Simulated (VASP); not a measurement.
# Cu36Si (a cell with a defect) in VASP: notebook

The runs below take Cu36Si (a cell with a defect) through single point, with PBE.

Program: VASP 6.6.1. These are calculated values, not measurements. Logs are shortened: lines on timing, memory, paths and dates and some standing lists are left out, and cuts for length are marked.

## (1) The cell of the first run

The cell holds a defect, 37 atoms: a = 7.701 Å, b = 7.701 Å, c = 10.268 Å, α = 60.00°, β = 60.00°, γ = 60.00°.

## (2) Single point, PBE

The input, INCAR:

```
ALGO     = Normal         # electronic algorithm
EDIFF    = 1E-7           # SCF threshold, eV
ENCUT    = 520            # plane-wave cutoff, eV
GGA      = PE             # functional
ISIF     = 2              # what is computed and relaxed
ISMEAR   = 1              # smearing method
LASPH    = T              # aspherical terms in the spheres
LCHARG   = F              # write CHGCAR
LREAL    = Auto         
LUSENCCL = F            
LWAVE    = F              # write WAVECAR
NBANDS   = 224            # bands
NELM     = 60             # most SCF steps
PREC     = Accurate       # precision mode
SIGMA    = 0.1            # smearing width, eV
```

The input, KPOINTS:

```
k-points
0
Gamma
  3 3 2
```

The input, POSCAR:

```
Cu36Si
1.0
    0.0000000000      5.4455251000      5.4455251000
    5.4455251000      0.0000000000      5.4455251000
    7.2607001300      7.2607001300      0.0000000000
Cu Si
36 1
Direct
   -0.0100136859     -0.0086062073      0.0043978217
   -0.0029302244     -0.0015491842      0.2540996089
   -0.0034369438     -0.0020216402      0.4992136736
   -0.0030134432     -0.0015910051      0.7439726631
   -0.0035747342      0.3240120008      0.0049465396
   -0.0184980247      0.3436259914      0.2538784410
    0.0028983139      0.3296960157      0.5008170395
   -0.0006713855      0.3261926332      0.7531240021
    0.0395779183      0.6553318472     -0.0291897805
    0.0121619389      0.6608906276      0.2544890006
   -0.0141773145      0.6618315974      0.5072516036
   -0.0252905598      0.6573859428      0.7651958875
    0.3226048190     -0.0021803299      0.0049544553
    0.3422489914     -0.0171203443      0.2538817657
    0.3282941974      0.0042779738      0.5008260892
    0.3247744149      0.0007268598      0.7531298560
    0.3265331481      0.3279404381      0.0078138356
    0.3271502981      0.3285229893      0.2509996049
    0.3318482957      0.3332503604      0.5035539583
    0.3265518828      0.3279336828      0.7621990406
    0.3351604916      0.6651277348     -0.0008921447
    0.3148852880      0.6697722125      0.2486520076
    0.2793111378      0.6762312516      0.5384847692
    0.3474059854      0.6689113890      0.7442324074
    0.6539172970      0.0409588064     -0.0291508540
    0.6594993619      0.0135137805      0.2545023903
    0.6604152575     -0.0127673915      0.5072700121
    0.6559574286     -0.0239062158      0.7652256357
    0.6637234759      0.3365479431     -0.0008811808
    0.6683892460      0.3162513390      0.2486463411
    0.6748331000      0.2807076891      0.5385406315
    0.6675033179      0.3488005456      0.7442708107
    0.6588392857      0.6602397085      0.0140403006
    0.7456312425      0.7469747928      0.1691625959
    0.6622987484      0.6636764969      0.4863922537
    0.6617861955      0.6631879109      0.7526316906
    0.5583680791      0.5596947601      0.3553053008
```

Potentials or basis: VASP PAW PBE potentials, release 64 (Cu, Si).

Run with:

```sh
cat potpaw_PBE.64/Cu/POTCAR potpaw_PBE.64/Si/POTCAR > POTCAR
mpirun -np 1 vasp_std > vasp.out
```

OUTCAR:

```text
EDIFF = 1E-7
   ENCUT = 520
   GGA = PE
   ISIF = 2
   ISMEAR = 1
   LASPH = T
   LREAL = Auto
   NELM = 60
   PREC = Accurate

 ion  position               nearest neighbor table
   1  0.990  0.991  0.004-  26 2.56  10 2.56  16 2.58   8 2.58  29 2.59  21 2.59  13 2.59   5 2.59
                            25 2.60   9 2.60   2 2.62   4 2.62  34 2.67
   2  0.997  0.998  0.254-  30 2.49  22 2.49   3 2.51  13 2.53   5 2.53  10 2.54  26 2.54  11 2.60
                            27 2.60   6 2.60  14 2.60   1 2.62
   3  0.997  0.998  0.499-  31 2.35  23 2.35   2 2.51   4 2.52   7 2.59  15 2.59  27 2.59  11 2.59
                             6 2.59  14 2.59  12 2.68  28 2.68
   4  0.997  0.998  0.744-   9 2.50  25 2.50   3 2.52   7 2.53  15 2.53  16 2.58   8 2.58  12 2.61
                            28 2.61   1 2.62  32 2.62  24 2.62
   5  0.996  0.324  0.005-  13 2.51  30 2.52  12 2.52  20 2.52   2 2.53  29 2.55   9 2.57   8 2.57
                            17 2.57   6 2.58   1 2.59  33 2.60
   6  0.982  0.344  0.254-  30 2.55   7 2.57  10 2.57   5 2.58  18 2.59   3 2.59  17 2.59   2 2.60
                            34 2.63  31 2.68   9 2.68  37 2.72  14 2.78
   7  0.003  0.330  0.501-  15 2.51   4 2.53  11 2.53  18 2.53  10 2.54  32 2.54  31 2.55  19 2.56
                             8 2.56   6 2.57   3 2.59  35 2.60
   8  0.999  0.326  0.753-  16 2.51  32 2.52  12 2.52  29 2.56  11 2.56  19 2.56   7 2.56   5 2.57
                            20 2.57   1 2.58   4 2.58  36 2.60
   9  0.040  0.655  0.971-  34 2.24  24 2.35  17 2.39  12 2.39  21 2.48   4 2.50   5 2.57   1 2.60
[... 43 lines left out ...]
  31  0.675  0.281  0.539-  37 2.16  28 2.34   3 2.35  32 2.39  27 2.50  20 2.51   7 2.55  19 2.65
                             6 2.68  35 2.68
  32  0.668  0.349  0.744-  25 2.35  31 2.39  36 2.44  24 2.47   8 2.52   7 2.54  35 2.55  29 2.56
                            20 2.62   4 2.62  17 2.67
  33  0.659  0.660  0.014-  34 2.45  28 2.50  12 2.50  22 2.54  30 2.54  21 2.55  29 2.55   5 2.60
                            13 2.60  36 2.66  25 2.72   9 2.72  37 2.94
  34  0.746  0.747  0.169-  37 2.09   9 2.24  25 2.24  10 2.30  26 2.30  33 2.45   6 2.63  14 2.63
                             1 2.67  35 2.77
  35  0.662  0.664  0.486-  37 2.43  24 2.55  32 2.55  26 2.55  10 2.55  11 2.60  27 2.60   7 2.60
                            15 2.60  31 2.68  23 2.68  36 2.73  34 2.77
  36  0.662  0.663  0.753-  32 2.44  24 2.44  28 2.45  12 2.45  27 2.51  11 2.51  21 2.52  29 2.52
                             8 2.60  16 2.60  33 2.66  35 2.73
  37  0.558  0.560  0.355-  34 2.09  31 2.16  23 2.16  30 2.23  22 2.23  35 2.43  19 2.48   6 2.72
                            14 2.72  33 2.94

  LATTYP: Found a base centered monoclinic cell.
 ALAT       =    13.3387578765
 B/A-ratio  =     0.5773502692
 C/A-ratio  =     0.7698003586
 COS(beta)  =    -0.5773502692

  Lattice vectors:

 A1 = (   0.0000000000,  -5.4455251000,  -5.4455251000)
 A2 = (  -5.4455251000,   0.0000000000,  -5.4455251000)
 A3 = (   7.2607001300,   7.2607001300,   0.0000000000)

Analysis of symmetry for initial positions (statically):
=====================================================================
[... 197 lines left out ...]
   IMIX   =      4    mixing-type and parameters
     AMIX     =   0.40;   BMIX     =  1.00
     AMIX_MAG =   1.60;   BMIX_MAG =  1.00
  volume/ion in A,a.u.               =      11.64        78.54
  Fermi-wavevector in a.u.,A,eV,Ry     =   1.597345  3.018545 34.715430  2.551512
  Thomas-Fermi vector in A             =   2.694966
   LORBIT       =      0    0 simple, 1 ext, 2 COOP (PROOUT), +10 PAW based schemes
   GGA     = PE    functional components
   LHFCALC =     F    Hartree Fock is set to
   AEXX    =    0.0000 exact exchange contribution
   IVDW    =     0    specifies the selected vdW correction
   LEPSILON=     F    determine dielectric tensor
   LRPA    =     F    only Hartree local field effects (RPA)
 non-spin polarized calculation
 Methfessel and Paxton  Order N= 1 SIGMA  =   0.10
  energy-cutoff  :      520.00
  volume of cell :      430.61
 maximum number of plane-waves:     11618
 NGX is ok and might be reduce to    60

 number of electron     400.0000041 magnetization

 Free energy of the ion-electron system (eV)
  ---------------------------------------------------
  ext. energy  EPLUGINS =         0.00000000
  ---------------------------------------------------
  free energy    TOTEN  =      -136.81422968 eV

  energy without entropy =     -136.81079543  energy(sigma->0) =     -136.81308493

 E-fermi :   7.9421     XC(G=0): -12.7807

 val. band max:        7.9296083118   @ k =   0.0000  -0.3333   0.5000
 cond. band min:       7.9674678779   @ k =  -0.3333   0.3333   0.0000
 fundamental gap:      0.0378595661
 Fermi energy:         7.9421071152

 k-point     1 :       0.0000    0.0000    0.0000
  band No.  band energies     occupation
      1      -2.6860      2.00000
      2      -0.7605      2.00000
      3       0.3317      2.00000
      4       0.9081      2.00000
      5       1.1227      2.00000
      6       1.2581      2.00000
[... 2139 lines left out ...]
    211       9.6616     -0.00000
    212       9.7401     -0.00000
 [bands above 212 left out]

------------------------ aborting loop because EDIFF is reached ----------------------------------------

  FORCE on cell =-STRESS in cart. coord.  units (eV):
  Direction    XX          YY          ZZ          XY          YZ          ZX
  --------------------------------------------------------------------------------------
  -------------------------------------------------------------------------------------
  Total       22.4289046     22.4299086     21.2679774      1.9967552     -3.4834038     -3.4819638
  in kB       83.4508226     83.4545581     79.1313816      7.4292913    -12.9606381    -12.9552801
  external PRESSURE =      82.0122541 kB  Pullay stress =       0.0000000 kB

 VOLUME and BASIS-vectors are now :
 -----------------------------------------------------------------------------
  energy-cutoff  :      520.00
  volume of cell :      430.61
      direct lattice vectors                 reciprocal lattice vectors
     0.000000000  5.445525100  5.445525100    -0.091818510  0.091818510  0.091818510
     5.445525100  0.000000000  5.445525100     0.091818510 -0.091818510  0.091818510
     7.260700130  7.260700130  0.000000000     0.068863882  0.068863882 -0.068863882

 POSITION                                       TOTAL-FORCE (eV/Angst)
 -----------------------------------------------------------------------------------
      5.43059      5.42293     10.78966         0.001320      0.001580      0.001607
      7.28203      7.27451     10.86666         0.000013     -0.000236     -0.001591
      9.05916      9.05145     10.86133         0.000576      0.001411      0.001047
     10.83862     10.83088     10.86598        -0.001586     -0.001859     -0.002301
      1.80033      5.46197      7.19047         0.001208      0.000305     -0.001341
      3.71456      7.18813      7.21602        -0.000431      0.000341      0.000779
[... 29 lines left out ...]
      9.07604      9.06841      7.21518        -0.001536     -0.001738      0.000001
      5.62760      5.62037      6.08844         0.004255      0.004632      0.007812
 -----------------------------------------------------------------------------------
    total drift:                               -0.002643      0.002552     -0.002567

  FREE ENERGIE OF THE ION-ELECTRON SYSTEM (eV)
  ---------------------------------------------------
  free  energy   TOTEN  =      -136.8142296751 eV

  energy  without entropy=     -136.8107954258  energy(sigma->0) =     -136.81308493
```

OSZICAR:

```text
N       E                     dE             d eps       ncg     rms          rms(c)
DAV:   1     0.471589185157E+04    0.47159E+04   -0.15958E+05  4480   0.319E+03
DAV:   2     0.784741515976E+03   -0.39312E+04   -0.38452E+04  4480   0.738E+02
[... 16 lines left out ...]
DAV:  19    -0.136814230860E+03    0.54341E-06   -0.25601E-05  4696   0.657E-02    0.111E-02
DAV:  20    -0.136814231336E+03   -0.47631E-06   -0.35731E-06  6000   0.163E-02    0.801E-03
DAV:  21    -0.136814230344E+03    0.99153E-06   -0.20862E-06  4792   0.135E-02    0.449E-03
DAV:  22    -0.136814229836E+03    0.50880E-06   -0.19279E-06  4608   0.127E-02    0.141E-03
DAV:  23    -0.136814229647E+03    0.18899E-06   -0.67626E-07  4144   0.716E-03    0.640E-04
DAV:  24    -0.136814229675E+03   -0.28444E-07   -0.75334E-08  2456   0.312E-03
   1 F= -.13681423E+03 E0= -.13681308E+03  d E =-.343425E-02
```

It took 11 min on 1 × NVIDIA H100 80GB with 1 thread of AMD EPYC 7R13 (Zen 3), shared host; peak memory 1.9 GiB.

Results:

| Quantity | Value |
| --- | --- |
| Free energy | -136.8142 eV |
| Pressure | 8.2 GPa |
| Largest force | 0.015 eV/Å |
| Band gap on the k mesh | zero (bands 200 and 201 overlap by 0.45 eV) |

Forces on the atoms (eV/Å):
```
Cu   0.001  0.002  0.002
Cu   0.000  0.000 -0.002
Cu   0.001  0.001  0.001
Cu  -0.002 -0.002 -0.002
Cu   0.001  0.000 -0.001
Cu   0.000  0.000  0.001
Cu   0.000  0.002  0.000
Cu  -0.002  0.001  0.003
Cu   0.005 -0.002 -0.002
Cu  -0.001 -0.001  0.002
Cu   0.001 -0.003 -0.002
Cu  -0.001  0.000  0.004
Cu   0.000  0.002 -0.002
Cu   0.000 -0.001  0.001
Cu   0.001  0.000  0.000
Cu   0.001 -0.002  0.003
Cu   0.001  0.001 -0.003
Cu  -0.001 -0.001 -0.003
Cu  -0.001 -0.001 -0.003
Cu  -0.001 -0.001  0.001
Cu   0.001  0.002 -0.001
Cu   0.002 -0.011 -0.006
Cu   0.012 -0.001 -0.007
Cu   0.001 -0.002  0.000
Cu  -0.002  0.005 -0.002
Cu  -0.001 -0.001  0.003
Cu  -0.004  0.000 -0.001
Cu   0.001 -0.001  0.004
Cu   0.003  0.001 -0.001
Cu  -0.011  0.002 -0.006
Cu  -0.002  0.011 -0.007
Cu  -0.002  0.000  0.000
Cu   0.000  0.001  0.000
Cu  -0.005 -0.005  0.013
Cu   0.002  0.001  0.004
Cu  -0.002 -0.002  0.000
Si   0.004  0.005  0.008
```

Stress tensor (GPa, compression positive):
```
 8.35  0.74 -1.30
 0.74  8.35 -1.30
-1.30 -1.30  7.91
```

Caveat: the k points lie up to 0.37 Å⁻¹ apart.

(Part 1 of 2 ends here.)

The gap in the log of VASP goes by the Fermi energy; the results here count the filled bands.